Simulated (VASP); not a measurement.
The system is AlZn3.

```
Al Zn
1.0
     5.11703   -0.04790    0.00768
    -0.04790    5.06887   -0.03152
     0.00768   -0.03152    5.00754
Al Zn
2 6
Direct
  0.02301 0.97045 0.00792
  0.47787 0.51802 0.49567
  0.27324 0.99500 0.51848
  0.50924 0.72614 0.00647
  0.73394 0.01853 0.48649
  0.48440 0.24339 0.01771
  0.02528 0.53822 0.74525
  0.97301 0.49025 0.22201
```

| Quantity | Value |
| --- | --- |
| Program | VASP 6.6.1 |
| Task | relaxation of cell and atoms |
| Functional | PBE |
| Potentials or basis | VASP PAW PBE potentials, release 64 (Al, Zn) |
| Cutoff | 600 eV |
| k mesh | 4 × 4 × 4 |
| Occupations | gaussian, width 0.2 eV |
| Spin | no spin polarisation |

At the start: pressure 1.0 GPa; volume 16.23 Å³/atom.

Question: Where does the relaxation end?

Answer: Over 32 steps the energy falls by 55.2 meV/atom and the volume is 16.11 Å³/atom (-0.8 %); space group P1 (No. 1, to 0.1 Å) before, C2/c (No. 15, to 0.1 Å).

Step by step:
| step | energy change (eV) | largest force (eV/Å) | pressure (GPa) | volume (Å³) |
| --- | --- | --- | --- | --- |
| 1 | 0.0000 | 1.1806 | 1.03 | 129.87 |
| 2 | -0.2563 | 0.5965 | -1.03 | 131.83 |
| 3 | -0.3150 | 0.3460 | -2.03 | 133.44 |
| 4 | -0.3806 | 0.3346 | -0.07 | 129.28 |
| 5 | -0.3859 | 0.3398 | 0.78 | 127.83 |
| 6 | -0.4125 | 0.2063 | 0.61 | 128.11 |
| 7 | -0.4141 | 0.1714 | 0.59 | 128.19 |
| 8 | -0.4216 | 0.0947 | -0.34 | 129.68 |
| 9 | -0.4217 | 0.0911 | -0.29 | 129.76 |
| 10 | -0.4216 | 0.0848 | -0.46 | 129.93 |
| 11 | -0.4217 | 0.0887 | -0.47 | 129.83 |
| 12 | -0.4256 | 0.0853 | -0.18 | 129.37 |
| 13 | -0.4268 | 0.1339 | -0.05 | 128.96 |
| 14 | -0.4299 | 0.0696 | 0.16 | 128.57 |
| 15 | -0.4303 | 0.1075 | 0.35 | 128.33 |
| 16 | -0.4324 | 0.1088 | 0.12 | 128.76 |
| 17 | -0.4331 | 0.1112 | -0.14 | 129.23 |
| 18 | -0.4351 | 0.0684 | -0.13 | 129.17 |
| 19 | -0.4357 | 0.1078 | -0.13 | 129.12 |
| 20 | -0.4375 | 0.0601 | 0.01 | 128.70 |
| 21 | -0.4379 | 0.0710 | 0.25 | 128.27 |
| 22 | -0.4392 | 0.0638 | 0.21 | 128.52 |
| 23 | -0.4396 | 0.0850 | 0.07 | 128.78 |
| 24 | -0.4404 | 0.0307 | -0.16 | 129.13 |
| 25 | -0.4404 | 0.0288 | -0.19 | 129.09 |
| 26 | -0.4408 | 0.0560 | -0.02 | 128.67 |
| 27 | -0.4408 | 0.0577 | 0.06 | 128.65 |
| 28 | -0.4412 | 0.0284 | 0.08 | 128.53 |
| 29 | -0.4413 | 0.0287 | 0.17 | 128.47 |
| 30 | -0.4416 | 0.0380 | -0.04 | 128.86 |
| 31 | -0.4416 | 0.0388 | -0.06 | 128.90 |
| 32 | -0.4419 | 0.0183 | -0.08 | 128.89 |

Final structure:
```
Al Zn
1.0
     5.15480   -0.00278   -0.00667
    -0.00250    5.16114    0.00022
    -0.00666   -0.00247    4.84475
Al Zn
2 6
Direct
  0.99968 0.99994 0.00006
  0.49999 0.50007 0.49938
  0.25273 0.99619 0.50155
  0.50793 0.75378 0.00133
  0.74732 0.00233 0.49804
  0.49145 0.24894 0.99745
  0.01025 0.51668 0.75094
  0.99064 0.48207 0.25126
```

Timing: the PBE cell relaxation behind this (8 atoms in its input) took 68 min of wall time on one MPI rank of Intel Xeon 8259CL. Command: `mpirun -np 1 vasp_std > vasp.out`. The host was shared with other jobs, which can slow a run.
